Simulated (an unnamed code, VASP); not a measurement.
# One calculation of WS2, two programs

```
CELL_PARAMETERS angstrom
3.24170 0.00000 0.00000
-1.62085 2.80739 0.00000
0.00000 0.00000 19.72960
ATOMIC_POSITIONS crystal
W 0.66667 0.33333 0.33266
W 0.33333 0.66667 0.66599
W 0.00000 0.00000 0.99932
S 0.33333 0.66667 0.25489
S 0.66667 0.33333 0.07709
S 0.00000 0.00000 0.58822
S 0.33333 0.66667 0.41042
S 0.66667 0.33333 0.92155
S 0.00000 0.00000 0.74376
```

Change from the starting cell: equal strain along all axes, cell held, atoms relaxed: +3.0 %.

Alike in both runs: functional PBEsol; k mesh 12 × 12 × 2; occupations gaussian, width 0.02 eV; no spin polarisation.

The unnamed code relaxed the structure, and its values are those at the end. VASP's run is a single point on that final structure, the one shown.

|  | VASP | unnamed code |
| --- | --- | --- |
| version | VASP 6.6.1 | unnamed code |
| potentials or method | VASP PAW PBE potentials, release 64 (W_sv, S) | scalar-relativistic, plane waves, PAW |
| plane-wave cutoff (eV) | 520 | 420 |
| valence electrons in the cell | 78 | 78 |

```csv
,VASP,unnamed code,unnamed code less VASP
gap on the k mesh at the Fermi level (eV),0.85,0.84,-0.017
least direct gap on the mesh (eV),1.55,1.54,-0.004
pressure (GPa),-5.1,-5.2,-0.08
rms of the force components (eV/Å),0.009,0.000,-0.0092
```

VASP's potentials were made for PBE, not for PBEsol. The unnamed code's warnings: stress scf threshold loose.

Neither program's run includes spin-orbit coupling.

Time and hardware:

- unnamed code: 100 s of wall time on 1 thread of an Intel Xeon Platinum 8488C (Sapphire Rapids), started by `dft run input.yaml --threads 1 --pin off --max-ram 2560MiB --backend cpu --events-out ev --progress --plain --runs-dir out`.

Each time is that of a single run on a shared host, so it is rough. The unnamed code's time covers its whole relaxation, of 5 steps. The unnamed code was a development build.
